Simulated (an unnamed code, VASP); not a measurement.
**Cu: VASP and the unnamed code over several settings**

```
Cu
1.0
     0.00000    1.83129    1.83129
     1.83129    0.00000    1.83129
     1.83129    1.83129    0.00000
Cu
1
Direct
  0.00000 0.00000 0.00000
```

Single points on this cell with VASP 6.6.1 and the unnamed code. Each row is one pair of runs. Alike in all rows: spin: off; k mesh: 13 × 13 × 13; smearing: fermi-dirac, width 0.05 eV.

```csv
level,"VASP's potentials, cutoff","unnamed code's potentials, cutoff","gap on the k mesh at the Fermi level (eV), VASP","gap on the k mesh at the Fermi level (eV), the unnamed code"
LDA,"VASP PAW LDA potentials, release 64 (Cu_sv_GW), 820 eV","PseudoDojo standard (LDA files), 1252 eV",none,none
r2SCAN+D4,"VASP PAW PBE potentials, release 64 (Cu_sv_GW), 900 eV","unnamed-code PAW, 500 eV",none,none
revPBE+D4,"VASP PAW PBE potentials, release 64 (Cu_sv_GW), 820 eV","unnamed-code PAW, 420 eV",none,none
```

A gap of «none» marks a metal or a gap that the smearing closes.

The unnamed code was a development build.
